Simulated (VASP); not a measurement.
**CaO: single point with PBE**

Crystal: CaO.

```
Ca O
1.0
     3.34597    0.00000    0.00000
    -1.67298    2.89769    0.00000
     0.00000    0.00000    5.86644
Ca O
2 2
Direct
  0.00000 0.00000 0.00000
  0.00000 0.00000 0.50000
  0.33333 0.66667 0.25000
  0.66667 0.33333 0.75000
```

* Program: VASP 6.6.1
* Task: single point
* Functional: PBE
* Potentials or basis: VASP PAW PBE potentials, release 64 (Ca_sv, O)
* Cutoff: 520 eV
* k mesh: 9 × 9 × 6
* Occupations: gaussian, width 0.02 eV
* Spin: no spin polarisation
* Dipole correction: no
* Further INCAR settings: ALGO = Normal; EDIFF = 1e-06; NBANDS = 24

| Property | Result |
| --- | --- |
| Pressure | 0.6 GPa |
| Band gap on the k mesh | 3.79 eV |

Stress tensor (GPa, compression positive):
```
0.51 0.00 0.00
0.00 0.51 0.00
0.00 0.00 0.70
```

Levels at points of the mesh, in eV from the valence-band top:
```tsv
k point	band 12	band 13	band 14	band 15	band 16	band 17	band 18	band 19	band 20	band 21
(0.00, 0.00, 0.00)	-1.04	-1.04	-0.25	0.00	0.00	3.79	4.76	6.32	6.32	6.56
(0.00, 0.00, 0.50)	-1.66	-0.56	-0.56	-0.56	-0.56	5.77	5.77	6.55	6.55	6.87
```

Run time: 31 s on 1 thread of Intel(R) Xeon(R) 6975P-C (Granite Rapids), with other jobs on the host, peak memory 0.21 GiB.

A k mesh can miss the band edges.
